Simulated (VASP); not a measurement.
Input of a VASP 6.6.1 run:

INCAR

```
PREC     = Accurate       # precision mode
ENCUT    = 520            # plane-wave cutoff, eV
EDIFF    = 1E-6           # SCF threshold, eV
ISMEAR   = -1             # smearing method
SIGMA    = 0.05           # smearing width, eV
LREAL    = False          # projectors in reciprocal space
LASPH    = True           # aspherical terms in the spheres
NELM     = 150            # most SCF steps
ALGO     = Normal         # electronic algorithm
ISIF     = 2              # what is computed and relaxed
LWAVE    = False          # write WAVECAR
LCHARG   = False          # write CHGCAR
ISPIN    = 2              # spin polarisation
MAGMOM   = 1 1 1 1 1 1 1  # initial moments
LORBIT   = 11             # projections on sites
LMAXMIX  = 4              # l up to which the mixer works
LDIPOL   = True         
IDIPOL   = 3            
DIPOL    = 0.5 0.5 0.500
GGA      = PE             # functional
NBANDS   = 48             # bands
```

File KPOINTS:

```
regular mesh
0
Gamma
  19 19 1
```

File POSCAR:

```
Ni
1.0
    2.4880369114      0.0000000000      0.0000000000
   -1.2440184557      2.1547031708      0.0000000000
    0.0000000000      0.0000000000     21.1289000000
Ni
7
Direct
    0.0000000000      0.0000000000      0.2129780684
    0.3333333333      0.6666666667      0.3077923519
    0.6666666667      0.3333333333      0.4037577573
    0.0000000000      0.0000000000      0.4999998191
    0.3333333333      0.6666666667      0.5962419848
    0.6666666667      0.3333333333      0.6922075663
    0.0000000000      0.0000000000      0.7870219316
```

Potentials or basis: VASP PAW PBE potentials, release 64 (Ni).

The run is started by

```console
$ cat potpaw_PBE.64/Ni/POTCAR > POTCAR
$ mpirun -np 1 vasp_std > vasp.out
```

Q: What does it give for the site moments?

A: Ni +0.67, +0.64, +0.62 (each value once) μB.

Q: Estimate the net moment.

A: 4.47 μB per cell.

Forces in eV/Å, atoms in the order of the input:
```
Ni   0.000  0.000  0.000
Ni   0.000  0.000  0.002
Ni   0.000  0.000  0.002
Ni   0.000  0.000  0.000
Ni   0.000  0.000 -0.002
Ni   0.000  0.000 -0.002
Ni   0.000  0.000  0.000
```

Run time: the PBE single point behind this (7 atoms in its input) needed 28 min of wall time on one MPI rank of Intel Xeon Platinum 8488C (Sapphire Rapids). The host was shared with other jobs.
